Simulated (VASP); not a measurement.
# Hf (Fm-3m) in VASP: notebook

Hf is run at these levels: PBE; tasks: single point.

Program: VASP 6.6.1. These are calculated values, not measurements. Logs are shortened: lines on timing, memory, paths and dates and some standing lists are left out, and cuts for length are marked.

## Step 1: The cell of the first run

Symmetry: Fm-3m, No. 225, cubic system. Conventional cell: a = 4.485 Å, b = 4.485 Å, c = 4.485 Å, α = 90.00°, β = 90.00°, γ = 90.00°. Within 4.2 Å of Hf (site symmetry m-3m) lie 12 Hf at 3.17 Å.

## Step 2: Single point, PBE

Input file INCAR:

```
SYSTEM = Hf
PREC = Accurate ; ENCUT = 520
EDIFF = 1E-6 ; ISMEAR = -1
SIGMA = 0.05 ; LREAL = .FALSE.
LASPH = .TRUE. ; NELM = 80
ALGO = Normal ; ISIF = 2
LWAVE = .FALSE. ; LCHARG = .FALSE.
GGA = PE ; NBANDS = 11
```

Input file KPOINTS:

```
Automatic mesh
0
G
  13 13 13
  0 0 0
```

Input file POSCAR:

```
Hf
1.0
    0.0000000000      2.2424017025      2.2424017025
    2.2424017025      0.0000000000      2.2424017025
    2.2424017025      2.2424017025      0.0000000000
Hf
1
Direct
    0.0000000000      0.0000000000      0.0000000000
```

Potentials or basis: VASP PAW PBE potentials, release 64 (Hf_pv).

Launch:

```bash
$ cat potpaw_PBE.64/Hf_pv/POTCAR > POTCAR
$ mpirun -np 1 vasp_std > vasp.out
```

OUTCAR:

```text
SYSTEM = Hf
   PREC = Accurate
   ENCUT = 520
   EDIFF = 1E-6
   ISMEAR = -1
   LREAL = .FALSE.
   LASPH = .TRUE.
   NELM = 80
   ISIF = 2
   GGA = PE

 ion  position               nearest neighbor table
   1  0.000  0.000  0.000-

  LATTYP: Found a face centered cubic cell.
 ALAT       =     4.4848034050

  Lattice vectors:

 A1 = (   0.0000000000,   2.2424017025,   2.2424017025)
 A2 = (   2.2424017025,   0.0000000000,   2.2424017025)
 A3 = (   2.2424017025,   2.2424017025,   0.0000000000)

Analysis of symmetry for initial positions (statically):
=====================================================================
 Subroutine PRICEL returns:
 Original cell was already a primitive cell.

 Routine SETGRP: Setting up the symmetry group for a
 face centered cubic supercell.

 Subroutine GETGRP returns: Found 48 space group operations
[... 9 lines left out ...]

 Routine SETGRP: Setting up the symmetry group for a
 face centered cubic supercell.

 Subroutine GETGRP returns: Found 48 space group operations
[... 11 lines left out ...]
                                     Primitive cell

  volume of cell :      22.5512

  direct lattice vectors                    reciprocal lattice vectors
     0.000000000  2.242401703  2.242401703    -0.222975214  0.222975214  0.222975214
     2.242401703  0.000000000  2.242401703     0.222975214 -0.222975214  0.222975214
     2.242401703  2.242401703  0.000000000     0.222975214  0.222975214 -0.222975214

  length of vectors
     3.171234900  3.171234900  3.171234900     0.386204400  0.386204400  0.386204400

  position of ions in fractional coordinates (direct lattice)
     0.000000000  0.000000000  0.000000000

  ion indices of the primitive-cell ions
   primitive index   ion index
                 1           1

----------------------------------------------------------------------------------------

 KPOINTS: Automatic mesh

Automatic generation of k-mesh.
 Grid dimensions read from file:
 generate k-points for:   13   13   13

 Generating k-lattice:

  Cartesian coordinates                     Fractional coordinates (reciprocal lattice)
    -0.017151940  0.017151940  0.017151940     0.076923077  0.000000000  0.000000000
     0.017151940 -0.017151940  0.017151940     0.000000000  0.076923077  0.000000000
     0.017151940  0.017151940 -0.017151940     0.000000000  0.000000000  0.076923077

  Length of vectors
     0.029708031  0.029708031  0.029708031

  Shift w.r.t. Gamma in fractional coordinates (k-lattice)
     0.000000000  0.000000000  0.000000000

 Subroutine IBZKPT returns following result:
 ===========================================

 Found     84 irreducible k-points:

 Following reciprocal coordinates:
            Coordinates               Weight
  0.000000  0.000000  0.000000      1.000000
  0.076923  0.000000  0.000000      8.000000
  0.153846  0.000000  0.000000      8.000000
  0.230769  0.000000  0.000000      8.000000
  0.307692  0.000000  0.000000      8.000000
  0.384615  0.000000  0.000000      8.000000
[... 16 lines left out ...]
  0.384615  0.153846  0.000000     24.000000
  0.461538  0.153846  0.000000     24.000000
 [... further k-points ...]
   k-points           NKPTS =     84   k-points in BZ     NKDIM =     84   number of bands    NBANDS=     11
   number of dos      NEDOS =    301   number of ions     NIONS =      1
   total plane-waves  NPLWV =  13824
   dimension x,y,z NGX =    24 NGY =   24 NGZ =   24
   dimension x,y,z NGXF=    48 NGYF=   48 NGZF=   48
   ions per type =               1
   NGX,Y,Z   is equivalent  to a cutoff of  12.58, 12.58, 12.58 a.u.
   NGXF,Y,Z  is equivalent  to a cutoff of  25.16, 25.16, 25.16 a.u.
 SYSTEM =  Hf
   PREC   = accura    normal or accurate (medium, high low for compatibility)
   ISTART =      0    job   : 0-new  1-cont  2-samecut
   ICHARG =      2    charge: 1-file 2-atom 10-const
   ISPIN  =      1    spin polarized calculation?
   LNONCOLLINEAR =      F non collinear calculations
   LSORBIT =      F    spin-orbit coupling
   LASPH  =      T    aspherical Exc in radial PAW
   ENCUT  =  520.0 eV  38.22 Ry    6.18 a.u.   5.90  5.90  5.90*2*pi/ulx,y,z
   NELM   =     80;   NELMIN=  2; NELMDL= -5     # of ELM steps
   EDIFF  = 0.1E-05   stopping-criterion for ELM
   LREAL  =      F    real-space projection
   EDIFFG = 0.1E-04   stopping-criterion for IOM
   NSW    =      0    number of steps for IOM
   IBRION =     -1    ionic relax: 0-MD 1-quasi-New 2-CG
   NFREE  =      0    steps in history (QN), initial steepest desc. (CG)
   ISIF   =      2    stress and relaxation
   ISYM   =      2    0-nonsym 1-usesym 2-fastsym
   POTIM  = 0.5000    time-step for ionic-motion
   TEBEG  =    0.0;   TEEND  =   0.0 temperature during run
   PSTRESS=    0.0 pullay stress
   NELECT =      10.0000    total number of electrons
   NUPDOWN=      -1.0000    fix difference up-down
   EMIN   =  10.00;   EMAX   =-10.00  energy-range for DOS
   EFERMI =   0.00;   METHOD = LEGACY
   ISMEAR =    -1;   SIGMA  =   0.05  broadening in eV -4-tet -1-fermi 0-gaus
   EFERMI_NEDOS =   21; number of points for ismear=-14 and -15
   IALGO  =     38    algorithm
   IMIX   =      4    mixing-type and parameters
     AMIX     =   0.40;   BMIX     =  1.00
     AMIX_MAG =   1.60;   BMIX_MAG =  1.00
  volume/ion in A,a.u.               =      22.55       152.18
  Fermi-wavevector in a.u.,A,eV,Ry     =   1.248393  2.359121 21.204486  1.558486
  Thomas-Fermi vector in A             =   2.382482
   LORBIT       =      0    0 simple, 1 ext, 2 COOP (PROOUT), +10 PAW based schemes
   GGA     = PE    functional components
   LHFCALC =     F    Hartree Fock is set to
   AEXX    =    0.0000 exact exchange contribution
   IVDW    =     0    specifies the selected vdW correction
   LEPSILON=     F    determine dielectric tensor
   LRPA    =     F    only Hartree local field effects (RPA)
 non-spin polarized calculation
  energy-cutoff  :      520.00
  volume of cell :       22.55
 maximum number of plane-waves:       620
   NGX = 11   NGY = 11   NGZ = 11

 number of electron      10.0000000 magnetization

 number of electron       9.9999999 magnetization

 Free energy of the ion-electron system (eV)
  ---------------------------------------------------
  ext. energy  EPLUGINS =         0.00000000
  ---------------------------------------------------
  free energy    TOTEN  =        -9.85934163 eV

  energy without entropy =       -9.84718048  energy(sigma->0) =       -9.85326105

 E-fermi :   4.6756     XC(G=0): -11.2493

 val. band max:        4.6616806612   @ k =   0.3077   0.0000   0.0000
 cond. band min:       4.6925831963   @ k =  -0.2308   0.0769   0.0000
 fundamental gap:      0.0309025351
 Fermi energy:         4.6756112632

 k-point     1 :       0.0000    0.0000    0.0000
  band No.  band energies     occupation
      1     -25.3574      2.00000
      2     -25.3574      2.00000
      3     -25.3574      2.00000
      4      -2.4977      2.00000
      5       6.0863      0.00000
      6       6.0863      0.00000
      7       6.0863      0.00000
      8       8.8476      0.00000
      9       8.8476      0.00000
     10      15.9743      0.00000
     11      17.7261      0.00000

 k-point     2 :       0.0769    0.0000    0.0000
  band No.  band energies     occupation
      1     -25.4055      2.00000
      2     -25.3635      2.00000
      3     -25.3635      2.00000
      4      -2.2932      2.00000
      5       5.8788      0.00000
      6       6.1834      0.00000
      7       6.1834      0.00000
      8       8.7425      0.00000
      9       8.7425      0.00000
     10      16.4279      0.00000
     11      17.7252      0.00000

 k-point     3 :       0.1538    0.0000    0.0000
  band No.  band energies     occupation
      1     -25.5368      2.00000
      2     -25.3804      2.00000
      3     -25.3804      2.00000
      4      -1.7127      2.00000
      5       5.3958      0.00000
      6       6.3940      0.00000
      7       6.3940      0.00000
      8       8.5755      0.00000
      9       8.5755      0.00000
     10      17.2247      0.00000
     11      17.7233      0.00000

 k-point     4 :       0.2308    0.0000    0.0000
  band No.  band energies     occupation
      1     -25.7171      2.00000
      2     -25.4041      2.00000
      3     -25.4041      2.00000
      4      -0.8623      2.00000
      5       4.9072      0.01929
      6       6.4654      0.00000
      7       6.4654      0.00000
      8       8.7226      0.00000
      9       8.7226      0.00000
     10      16.2632      0.00000
     11      17.7273      0.00000

 k-point     5 :       0.3077    0.0000    0.0000
  band No.  band energies     occupation
      1     -25.9029      2.00000
      2     -25.4291      2.00000
      3     -25.4291      2.00000
      4       0.0522      2.00000
      5       4.6617      1.13841
      6       6.2801      0.00000
      7       6.2801      0.00000
      8       9.3590      0.00000
      9       9.3590      0.00000
     10      15.2549      0.00000
     11      17.7210      0.00000

 k-point     6 :       0.3846    0.0000    0.0000
  band No.  band energies     occupation
      1     -26.0527      2.00000
      2     -25.4497      2.00000
      3     -25.4497      2.00000
      4       0.7381      2.00000
      5       4.8190      0.10758
      6       6.0370      0.00000
      7       6.0370      0.00000
      8      10.2076      0.00000
      9      10.2076      0.00000
     10      14.5083      0.00000
     11      16.9368      0.00000

 k-point     7 :       0.4615    0.0000    0.0000
  band No.  band energies     occupation
      1     -26.1358      2.00000
      2     -25.4613      2.00000
      3     -25.4613      2.00000
      4       1.0417      2.00000
      5       5.1722      0.00010
      6       5.8880      0.00000
      7       5.8880      0.00000
      8      10.8435      0.00000
      9      10.8435      0.00000
     10      14.0388      0.00000
     11      15.7460      0.00000

 k-point     8 :       0.0769    0.0769    0.0000
  band No.  band energies     occupation
      1     -25.4046      2.00000
      2     -25.3740      2.00000
      3     -25.3740      2.00000
      4      -2.2250      2.00000
      5       5.7686      0.00000
      6       6.2459      0.00000
      7       6.2459      0.00000
      8       8.4510      0.00000
      9       8.9467      0.00000
     10      16.5867      0.00000
     11      17.7251      0.00000
[... 141 lines left out ...]
 k-point    19 :      -0.0769    0.0769    0.0000
  band No.  band energies     occupation
      1     -25.4707      2.00000
      2     -25.3912      2.00000
      3     -25.3658      2.00000
      4      -1.9624      2.00000
      5       5.5700      0.00000
      6       6.3304      0.00000
      7       6.3365      0.00000
      8       8.3621      0.00000
      9       8.8546      0.00000
     10      17.1166      0.00000
     11      17.7229      0.00000

 k-point    20 :       0.1538    0.1538    0.0000
  band No.  band energies     occupation
      1     -25.5319      2.00000
      2     -25.4198      2.00000
      3     -25.4198      2.00000
      4      -1.4500      2.00000
      5       5.0196      0.00205
      6       6.7236      0.00000
      7       6.7236      0.00000
      8       7.4619      0.00000
      9       9.2317      0.00000
     10      17.7235      0.00000
     11      18.2045      0.00000

 k-point    21 :       0.2308    0.1538    0.0000
  band No.  band energies     occupation
      1     -25.6484      2.00000
      2     -25.4497      2.00000
      3     -25.4439      2.00000
      4      -0.8052      2.00000
      5       4.5908      1.68993
      6       6.5656      0.00000
      7       7.0090      0.00000
      8       7.4897      0.00000
      9       9.4458      0.00000
     10      17.7186      0.00000
     11      18.3977      0.00000

 k-point    22 :       0.3077    0.1538    0.0000
  band No.  band energies     occupation
      1     -25.8011      2.00000
      2     -25.4776      2.00000
      3     -25.4739      2.00000
      4       0.0568      2.00000
      5       4.2526      1.99958
      6       5.9412      0.00000
      7       7.0666      0.00000
      8       8.3176      0.00000
      9       9.9054      0.00000
     10      17.1487      0.00000
     11      17.7380      0.00000

 k-point    23 :       0.3846    0.1538    0.0000
  band No.  band energies     occupation
      1     -25.9450      2.00000
      2     -25.5121      2.00000
      3     -25.4971      2.00000
      4       0.9322      2.00000
      5       4.1307      1.99996
      6       5.4749      0.00000
      7       6.8881      0.00000
      8       9.4183      0.00000
      9      10.5745      0.00000
     10      15.6981      0.00000
     11      17.7293      0.00000

 k-point    24 :       0.4615    0.1538    0.0000
  band No.  band energies     occupation
      1     -26.0480      2.00000
      2     -25.5506      2.00000
      3     -25.5040      2.00000
      4       1.5432      2.00000
      5       4.2180      1.99979
      6       5.3502      0.00000
      7       6.6567      0.00000
      8      10.6219      0.00000
      9      11.0244      0.00000
     10      14.1236      0.00000
     11      17.5660      0.00000

 [... further k-points ...]
[... 5 lines left out ...]
  --------------------------------------------------------------------------------------
  -------------------------------------------------------------------------------------
  Total       -0.0584789     -0.0584789     -0.0584789     -0.0000000     -0.0000000      0.0000000
  in kB       -4.1546978     -4.1546978     -4.1546978     -0.0000000     -0.0000000      0.0000000
  external PRESSURE =      -4.1546978 kB  Pullay stress =       0.0000000 kB

 VOLUME and BASIS-vectors are now :
 -----------------------------------------------------------------------------
  energy-cutoff  :      520.00
  volume of cell :       22.55
      direct lattice vectors                 reciprocal lattice vectors
     0.000000000  2.242401703  2.242401703    -0.222975214  0.222975214  0.222975214
     2.242401703  0.000000000  2.242401703     0.222975214 -0.222975214  0.222975214
     2.242401703  2.242401703  0.000000000     0.222975214  0.222975214 -0.222975214

 POSITION                                       TOTAL-FORCE (eV/Angst)
 -----------------------------------------------------------------------------------
      0.00000      0.00000      0.00000         0.000000     -0.000000     -0.000000
 -----------------------------------------------------------------------------------
    total drift:                               -0.000000      0.000000      0.000000

  FREE ENERGIE OF THE ION-ELECTRON SYSTEM (eV)
  ---------------------------------------------------
  free  energy   TOTEN  =        -9.8593416307 eV

  energy  without entropy=       -9.8471804762  energy(sigma->0) =       -9.85326105
```

Run time: 9.8 s. Hardware: 1 thread of Intel Xeon Platinum 8488C (Sapphire Rapids), shared host; peak memory 0.15 GiB.

What came out:

```yaml
Free_energy: -9.8593 eV
Pressure: -0.4 GPa
Band_gap_on_the_k_mesh: zero (band 5 reaches 6.09 eV, above the bottom of band 6 at 4.14 eV)
```

Caveat: spin-orbit coupling is left out, which moves the levels of the heavy elements.

(Part 1 of 2 ends here.)
